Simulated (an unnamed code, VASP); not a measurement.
**One calculation of CsI, two programs**

INCAR

```
SYSTEM = CsI
PREC = Accurate
ENCUT = 500
EDIFF = 1E-6
ISMEAR = -1
SIGMA = 0.05
LREAL = .FALSE.
LASPH = .TRUE.
NELM = 120
ALGO = Normal
ISIF = 2
LWAVE = .FALSE.
LCHARG = .FALSE.
GGA = RP
IVDW = 12
NBANDS = 15
GGA_COMPAT = .FALSE.
```

Contents of KPOINTS:

```
regular mesh
0
G
  6 6 6
  0 0 0
```

Contents of POSCAR:

```
CsI
1.0
    4.5667000000      0.0000000000      0.0000000000
    0.0000000000      4.5667000000      0.0000000000
    0.0000000000      0.0000000000      4.5667000000
Cs I
1 1
Direct
    0.0000000000      0.0000000000      0.0000000000
    0.5000000000      0.5000000000      0.5000000000
```

input.yaml

```yaml
crystal:
  lattice:
    - [4.5667, 0.0, 0.0]
    - [0.0, 4.5667, 0.0]
    - [0.0, 0.0, 4.5667]
  atoms:
    - { symbol: Cs, position: [0.0, 0.0, 0.0] }
    - { symbol: I, position: [0.5, 0.5, 0.5] }
hamiltonian:
  xc: rpbe
  pseudopotentials: { kind: paw }
  dispersion: d3bj
kpoints:
  mp_grid: { grid: [6, 6, 6] }
scf:
  occupations: { method: fermi_dirac, width: 0.05 }
output:
  forces: true
  stress: true
  eigenvalues: true
```

Alike in both runs: task single point; functional RPBE; dispersion D3(BJ); k mesh 6 × 6 × 6; occupations fermi-dirac, width 0.05 eV; no spin polarisation.

|  | VASP | unnamed code |
| --- | --- | --- |
| version | VASP 6.6.1 | unnamed code |
| potentials or method | VASP PAW PBE potentials, release 64 (Cs_sv, I) | unnamed-code PAW |
| plane-wave cutoff (eV) | 500 | 420 |
| valence electrons in the cell | 16 | 26 |

The unnamed code gave:

| Item | Value |
| --- | --- |
| gap on the k mesh at the Fermi level (eV) | 4.17 |
| least direct gap on the mesh (eV) | 4.26 |
| pressure (GPa) | -6.1 |

**Question.** What did VASP give for the same quantities?

**Answer.** gap on the k mesh at the Fermi level (eV): 4.16; least direct gap on the mesh (eV): 4.24; pressure (GPa): -6.1.

VASP's potentials were made for PBE, not for RPBE. VASP's potentials hold 16 valence electrons a cell and the unnamed code's 26, so a difference there can come from the potentials and not from the codes.

Neither program's run includes spin-orbit coupling.

Run times:

- unnamed code: 1 s of wall time on 2 threads of an Arm Neoverse V2, started by `dft run input.yaml --threads 2 --pin off --max-ram 5120MiB --backend cpu --events-out ev --progress --plain --runs-dir out`.

Each time is that of a single run on a shared host, so it is rough. A time includes anything else that the run computed. The unnamed code was a development build. These times show the scale of the cost.
